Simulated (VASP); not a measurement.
The system is LaNb2 (C15 type).

```
La Nb
1.0
     0.00000    4.09019    4.09019
     4.09019    0.00000    4.09019
     4.09019    4.09019    0.00000
La Nb
2 4
Direct
  0.12500 0.12500 0.12500
  0.87500 0.87500 0.87500
  0.50000 0.50000 0.50000
  0.50000 0.50000 0.00000
  0.50000 0.00000 0.50000
  0.00000 0.50000 0.50000
```

| Property | Result |
| --- | --- |
| Program | VASP 6.6.1 |
| Task | relaxation of cell and atoms |
| Functional | PBEsol |
| Potentials or basis | VASP PAW PBE potentials, release 64 (La, Nb_sv) |
| Cutoff | 600 eV |
| k mesh | 7 × 7 × 7 |
| Occupations | fermi-dirac, width 0.05 eV |
| Spin | no spin polarisation |

At the start: pressure -3.1 GPa; volume 22.81 Å³/atom.

Question: How do energy, volume and symmetry change on relaxing?

Answer: Over 3 steps the energy falls by 7.0 meV/atom and the volume is 22.10 Å³/atom (-3.1 %); space group Fd-3m (No. 227, to 0.1 Å) before and after.

The path:
```csv
step,energy change (eV),largest force (eV/Å),pressure (GPa),volume (Å³)
1,0.0000,0.0000,-3.06,136.86
2,0.0010,0.0000,3.41,128.40
3,-0.0421,0.0000,-0.01,132.57
```

Final structure:
```
CELL_PARAMETERS angstrom
0.00000 4.04709 4.04709
4.04709 0.00000 4.04709
4.04709 4.04709 0.00000
ATOMIC_POSITIONS crystal
La 0.12500 0.12500 0.12500
La 0.87500 0.87500 0.87500
Nb 0.50000 0.50000 0.50000
Nb 0.50000 0.50000 0.00000
Nb 0.50000 0.00000 0.50000
Nb 0.00000 0.50000 0.50000
```

Caveat: the PAW data sets were made with another functional, which shifts forces and pressure a little.

Run time: the PBEsol cell relaxation behind this (6 atoms in its input) took 6.1 min (wall time) on one MPI rank of Intel Xeon 6975P-C (Granite Rapids). Command: `mpirun -np 1 vasp_std > vasp.out`. The host was shared, so the time is rough.
